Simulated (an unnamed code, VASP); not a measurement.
Two plane-wave programs on Si2B

```
CELL_PARAMETERS angstrom
3.17985 0.00000 0.00000
-1.58992 2.75383 0.00000
0.00000 0.00000 4.08712
ATOMIC_POSITIONS crystal
Si 0.33333 0.66667 0.25938
Si 0.66667 0.33333 0.74062
B 0.00000 0.00000 0.00000
```

Alike in both runs: functional PBE; k mesh 18 × 18 × 12; occupations gaussian, width 0.1 eV; no spin polarisation.

The unnamed code relaxed the structure, and its values are those at the end. VASP's run is a single point on that final structure, the one shown.

|  | VASP | unnamed code |
| --- | --- | --- |
| version | VASP 6.6.1 | unnamed code |
| potentials or method | VASP PAW PBE potentials, release 64 (Si, B) | scalar-relativistic, plane waves, PAW |
| plane-wave cutoff (eV) | 520 | 420 |
| valence electrons in the cell | 11 | 11 |

|  | VASP | unnamed code | unnamed code less VASP |
| --- | --- | --- | --- |
| gap on the k mesh at the Fermi level (eV) | none | none | - |
| pressure (GPa) | -0.1 | 0.0 | +0.06 |
| rms of the force components (eV/Å) | 0.004 | 0.001 | -0.0029 |

A gap of «none» marks a metal or a gap that the smearing closes. The functional is the same, so the differences come from potentials, cutoffs and numerics.

Cost of the runs:

- unnamed code: 36 s of wall time on 1 thread of an Arm Neoverse V2, started by `dft run input.yaml --threads 1 --pin off --max-ram 2048MiB --backend cpu --events-out ev --progress --plain --runs-dir out`.

Each time is that of a single run on a shared host, so it is rough. The unnamed code's time covers its whole relaxation, of 5 steps. The unnamed code was a development build.
